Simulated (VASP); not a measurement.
# MnH2O2 (P-3m1) in VASP: single point with PBEsol

Aim: the single point of MnH2O2 with PBEsol.

Everything below comes from runs of VASP 6.6.1. Logs are shortened: lines on timing, memory, paths and dates and some standing lists are left out, and cuts for length are marked.

### Step 1. The cell of the first run

Symmetry: P-3m1, No. 164, trigonal system. The conventional cell has a = 3.250 Å, b = 3.250 Å, c = 4.480 Å, α = 90.00°, β = 90.00°, γ = 120.00°. Mn (site symmetry -3m) has 6 O at 2.13 Å and 6 H at 2.74 Å within 2.8 Å. Within 1.3 Å of H (site symmetry 3m) lie 1 O at 0.99 Å. O (site symmetry 3m) has 1 H at 0.99 Å within 1.3 Å.

### Step 2. Single point, PBEsol, collinear spin, ferromagnetic start

File INCAR:

```
ALGO = Normal
EDIFF = 1E-6
ENCUT = 700
GGA = PS
GGA_COMPAT = False
ISIF = 2
ISMEAR = -1
ISPIN = 2
LASPH = True
LCHARG = False
LMAXMIX = 4
LORBIT = 11
LREAL = False
LWAVE = False
MAGMOM = 4 0 0 0 0
NBANDS = 26
NELM = 200
PREC = Accurate
SIGMA = 0.1
```

File KPOINTS:

```
k-points
0
Gamma
  6 6 4
```

File POSCAR:

```
MnH2O2
1.0
    3.2500000000      0.0000000000      0.0000000000
   -1.6250000000      2.8145830000      0.0000000000
    0.0000000000      0.0000000000      4.4800000000
Mn H O
1 2 2
Direct
    0.0000000000      0.0000000000      0.0000000000
    0.3333333333      0.6666666667      0.4460000000
    0.6666666667      0.3333333333      0.5540000000
    0.3333333333      0.6666666667      0.2260000000
    0.6666666667      0.3333333333      0.7740000000
```

Potentials or basis: VASP PAW PBE potentials, release 64 (Mn_sv, H, O).

The run is started by

```console
> cat potpaw_PBE.64/Mn_sv/POTCAR potpaw_PBE.64/H/POTCAR potpaw_PBE.64/O/POTCAR > POTCAR
> mpirun -np 1 vasp_std > vasp.out
```

OUTCAR:

```text
EDIFF = 1E-6
   ENCUT = 700
   GGA = PS
   ISIF = 2
   ISMEAR = -1
   ISPIN = 2
   LASPH = True
   LORBIT = 11
   LREAL = False
   NELM = 200
   PREC = Accurate

 ion  position               nearest neighbor table
   1  0.000  0.000  0.000-   4 2.13   5 2.13   5 2.13   4 2.13   5 2.13   4 2.13
   2  0.333  0.667  0.446-   4 0.99
   3  0.667  0.333  0.554-   5 0.99
   4  0.333  0.667  0.226-   2 0.99   1 2.13   1 2.13   1 2.13
   5  0.667  0.333  0.774-   3 0.99   1 2.13   1 2.13   1 2.13

  LATTYP: Found a hexagonal cell.
 ALAT       =     3.2500000000
 C/A-ratio  =     1.3784615385

  Lattice vectors:

 A1 = (   3.2500000000,   0.0000000000,   0.0000000000)
 A2 = (  -1.6250000000,   2.8145830000,   0.0000000000)
 A3 = (   0.0000000000,   0.0000000000,   4.4800000000)

Analysis of symmetry for initial positions (statically):
=====================================================================
 Subroutine PRICEL returns:
 Original cell was already a primitive cell.

 Routine SETGRP: Setting up the symmetry group for a
 hexagonal supercell.

 Subroutine GETGRP returns: Found 12 space group operations
 (whereof 12 operations were pure point group operations)
 out of a pool of 24 trial point group operations.

The static configuration has the point symmetry D_3d.

Analysis of symmetry for dynamics (positions and initial velocities):
=====================================================================
 Subroutine PRICEL returns:
 Original cell was already a primitive cell.

 Routine SETGRP: Setting up the symmetry group for a
 hexagonal supercell.

 Subroutine GETGRP returns: Found 12 space group operations
 (whereof 12 operations were pure point group operations)
 out of a pool of 24 trial point group operations.

The dynamic configuration has the point symmetry D_3d.

Analysis of structural, dynamic, and magnetic symmetry:
=====================================================================
 Subroutine PRICEL returns:
 Original cell was already a primitive cell.

 Routine SETGRP: Setting up the symmetry group for a
 hexagonal supercell.

 Subroutine GETGRP returns: Found 12 space group operations
 (whereof 12 operations were pure point group operations)
 out of a pool of 24 trial point group operations.

The overall configuration has the point symmetry D_3d.

 Subroutine INISYM returns: Found 12 space group operations
 (whereof 12 operations are pure point group operations),
 and found     1 'primitive' translations

----------------------------------------------------------------------------------------

                                     Primitive cell

  volume of cell :      40.9803

  direct lattice vectors                    reciprocal lattice vectors
     3.250000000  0.000000000  0.000000000     0.307692308  0.177646209  0.000000000
    -1.625000000  2.814583000  0.000000000     0.000000000  0.355292418  0.000000000
     0.000000000  0.000000000  4.480000000     0.000000000  0.000000000  0.223214286

  length of vectors
     3.250000000  3.250000379  4.480000000     0.355292460  0.355292418  0.223214286

  position of ions in fractional coordinates (direct lattice)
     0.000000000  0.000000000  0.000000000
     0.333333333  0.666666667  0.446000000
     0.666666667  0.333333333  0.554000000
     0.333333333  0.666666667  0.226000000
     0.666666667  0.333333333  0.774000000

  ion indices of the primitive-cell ions
   primitive index   ion index
                 1           1
                 2           2
                 3           3
                 4           4
                 5           5

----------------------------------------------------------------------------------------

 KPOINTS: k-points

Automatic generation of k-mesh.
 Grid dimensions read from file:
 generate k-points for:    6    6    4

 Generating k-lattice:

  Cartesian coordinates                     Fractional coordinates (reciprocal lattice)
     0.051282051  0.029607702  0.000000000     0.166666667  0.000000000  0.000000000
     0.000000000  0.059215403  0.000000000     0.000000000  0.166666667  0.000000000
     0.000000000  0.000000000  0.055803571     0.000000000  0.000000000  0.250000000

  Length of vectors
     0.059215410  0.059215403  0.055803571

  Shift w.r.t. Gamma in fractional coordinates (k-lattice)
     0.000000000  0.000000000  0.000000000

 Subroutine IBZKPT returns following result:
 ===========================================

 Found     24 irreducible k-points:

 Following reciprocal coordinates:
            Coordinates               Weight
  0.000000  0.000000  0.000000      1.000000
  0.166667  0.000000  0.000000      6.000000
  0.333333  0.000000  0.000000      6.000000
  0.500000  0.000000  0.000000      3.000000
  0.166667  0.166667  0.000000      6.000000
  0.333333  0.166667  0.000000     12.000000
[... 16 lines left out ...]
  0.333333  0.166667  0.500000     12.000000
  0.333333  0.333333  0.500000      2.000000
   k-points           NKPTS =     24   k-points in BZ     NKDIM =     24   number of bands    NBANDS=     26
   number of dos      NEDOS =    301   number of ions     NIONS =      5
   total plane-waves  NPLWV =  31360
   dimension x,y,z NGX =    28 NGY =   28 NGZ =   40
   dimension x,y,z NGXF=    56 NGYF=   56 NGZF=   80
   ions per type =               1   2   2
   NGX,Y,Z   is equivalent  to a cutoff of  14.32, 14.32, 14.84 a.u.
   NGXF,Y,Z  is equivalent  to a cutoff of  28.65, 28.65, 29.69 a.u.
 SYSTEM =  unknown system
   PREC   = accura    normal or accurate (medium, high low for compatibility)
   ISTART =      0    job   : 0-new  1-cont  2-samecut
   ICHARG =      2    charge: 1-file 2-atom 10-const
   ISPIN  =      2    spin polarized calculation?
   LNONCOLLINEAR =      F non collinear calculations
   LSORBIT =      F    spin-orbit coupling
   LASPH  =      T    aspherical Exc in radial PAW
   ENCUT  =  700.0 eV  51.45 Ry    7.17 a.u.   7.01  7.01  9.66*2*pi/ulx,y,z
   NELM   =    200;   NELMIN=  2; NELMDL= -5     # of ELM steps
   EDIFF  = 0.1E-05   stopping-criterion for ELM
   LREAL  =      F    real-space projection
   EDIFFG = 0.1E-04   stopping-criterion for IOM
   NSW    =      0    number of steps for IOM
   IBRION =     -1    ionic relax: 0-MD 1-quasi-New 2-CG
   NFREE  =      0    steps in history (QN), initial steepest desc. (CG)
   ISIF   =      2    stress and relaxation
   ISYM   =      2    0-nonsym 1-usesym 2-fastsym
   POTIM  = 0.5000    time-step for ionic-motion
   TEBEG  =    0.0;   TEEND  =   0.0 temperature during run
   PSTRESS=    0.0 pullay stress
   NELECT =      29.0000    total number of electrons
   NUPDOWN=      -1.0000    fix difference up-down
   EMIN   =  10.00;   EMAX   =-10.00  energy-range for DOS
   EFERMI =   0.00;   METHOD = LEGACY
   ISMEAR =    -1;   SIGMA  =   0.10  broadening in eV -4-tet -1-fermi 0-gaus
   EFERMI_NEDOS =   21; number of points for ismear=-14 and -15
   IALGO  =     38    algorithm
   IMIX   =      4    mixing-type and parameters
     AMIX     =   0.40;   BMIX     =  1.00
     AMIX_MAG =   1.60;   BMIX_MAG =  1.00
  volume/ion in A,a.u.               =       8.20        55.31
  Fermi-wavevector in a.u.,A,eV,Ry     =   1.458867  2.756859 28.957181  2.128293
  Thomas-Fermi vector in A             =   2.575501
   LORBIT       =     11    0 simple, 1 ext, 2 COOP (PROOUT), +10 PAW based schemes
   GGA     = PS    functional components
   LHFCALC =     F    Hartree Fock is set to
   AEXX    =    0.0000 exact exchange contribution
   IVDW    =     0    specifies the selected vdW correction
   LEPSILON=     F    determine dielectric tensor
   LRPA    =     F    only Hartree local field effects (RPA)
 spin polarized calculation
  energy-cutoff  :      700.00
  volume of cell :       40.98
 maximum number of plane-waves:      1761
   NGX = 13   NGY = 13   NGZ = 19

 number of electron      28.9999984 magnetization       4.9990748

 Free energy of the ion-electron system (eV)
  ---------------------------------------------------
  ext. energy  EPLUGINS =         0.00000000
  ---------------------------------------------------
  free energy    TOTEN  =       -32.20306392 eV

  energy without entropy =      -32.19919047  energy(sigma->0) =      -32.20112719

 E-fermi :   6.3101     XC(G=0): -10.7999

 val. band max:        6.1491396248   @ k =   0.0000   0.0000   0.0000
 cond. band min:       6.6534251074   @ k =   0.0000   0.0000   0.0000
 fundamental gap:      0.5042854826
 Fermi energy:         6.3100958444

 spin component 1

 k-point     1 :       0.0000    0.0000    0.0000
  band No.  band energies     occupation
      1     -75.1116      1.00000
      2     -44.0602      1.00000
      3     -43.9682      1.00000
      4     -43.9682      1.00000
      5     -15.9781      1.00000
      6     -14.5249      1.00000
[... 685 lines left out ...]
     25      21.9618      0.00000
     26      21.9618      0.00000
 Fermi energy:         6.3100958444

 spin component 2

 k-point     1 :       0.0000    0.0000    0.0000
  band No.  band energies     occupation
      1     -70.2433      1.00000
      2     -39.2949      1.00000
      3     -39.1797      1.00000
      4     -39.1797      1.00000
      5     -15.7403      1.00000
      6     -14.3133      1.00000
[... 685 lines left out ...]
     25      22.7474      0.00000
     26      23.0061      0.00000

------------------------ aborting loop because EDIFF is reached ----------------------------------------

  FORCE on cell =-STRESS in cart. coord.  units (eV):
  Direction    XX          YY          ZZ          XY          YZ          ZX
  --------------------------------------------------------------------------------------
  -------------------------------------------------------------------------------------
  Total        1.7051387      1.7051393      1.1630418      0.0000000      0.0000000      0.0000000
  in kB       66.6645365     66.6645572     45.4705765      0.0000000      0.0000000      0.0000000
  external PRESSURE =      59.5998901 kB  Pullay stress =       0.0000000 kB

 VOLUME and BASIS-vectors are now :
 -----------------------------------------------------------------------------
  energy-cutoff  :      700.00
  volume of cell :       40.98
      direct lattice vectors                 reciprocal lattice vectors
     3.250000000  0.000000000  0.000000000     0.307692308  0.177646209  0.000000000
    -1.625000000  2.814583000  0.000000000     0.000000000  0.355292418  0.000000000
     0.000000000  0.000000000  4.480000000     0.000000000  0.000000000  0.223214286

 POSITION                                       TOTAL-FORCE (eV/Angst)
 -----------------------------------------------------------------------------------
      0.00000      0.00000      0.00000         0.000000      0.000000      0.000000
     -0.00000      1.87639      1.99808         0.000000      0.000000     -0.116826
      1.62500      0.93819      2.48192        -0.000000      0.000000      0.116826
     -0.00000      1.87639      1.01248         0.000000     -0.000000      0.766944
      1.62500      0.93819      3.46752        -0.000000     -0.000000     -0.766944
 -----------------------------------------------------------------------------------
    total drift:                                0.000000     -0.000000      0.000000

  FREE ENERGIE OF THE ION-ELECTRON SYSTEM (eV)
  ---------------------------------------------------
  free  energy   TOTEN  =       -32.2030639232 eV

  energy  without entropy=      -32.1991904666  energy(sigma->0) =      -32.20112719

 total charge

# of ion       s       p       d       tot
------------------------------------------
    1        2.120   6.023   4.674  12.817
    2        0.597   0.122   0.000   0.719
    3        0.597   0.122   0.000   0.719
    4        1.551   3.555   0.000   5.105
    5        1.551   3.555   0.000   5.105
--------------------------------------------------
tot          6.416  13.376   4.674  24.466

 magnetization (x)

# of ion       s       p       d       tot
------------------------------------------
    1        0.020   0.014   4.252   4.286
    2        0.007   0.003   0.000   0.010
    3        0.007   0.003   0.000   0.010
    4        0.019   0.078   0.000   0.097
    5        0.019   0.078   0.000   0.097
--------------------------------------------------
tot          0.071   0.176   4.252   4.499
```

It took 2.1 min on 1 thread of Intel Xeon Platinum 8375C at 2.90GHz (Ice Lake), shared host; peak memory 0.23 GiB.

What came out:

* Free energy: -32.2031 eV
* Pressure: 6.0 GPa
* Largest force: 0.767 eV/Å
* Band gap on the k mesh: 0.10 eV (least direct gap 0.28 eV)
* Net moment: 5.00 μB per cell
* Site moments: Mn +4.29; H +0.01; O +0.10 μB
* Valence electrons inside the program's atomic spheres: Mn 12.82; H 0.72; O 5.11

Forces in eV/Å, atoms in the order of the input:
```
Mn   0.000  0.000  0.000
H    0.000  0.000 -0.117
H    0.000  0.000  0.117
O    0.000  0.000  0.767
O    0.000  0.000 -0.767
```

Caveat: the cell stands under pressure; the smearing spreads over this small gap; the PAW data sets were made with another functional, which shifts forces and pressure a little; a cell with one magnetic atom can't hold antiferromagnetic order, which such compounds often take. A k mesh can miss the band edges.

The gap in the log of VASP goes by the Fermi energy; the results here count the filled bands.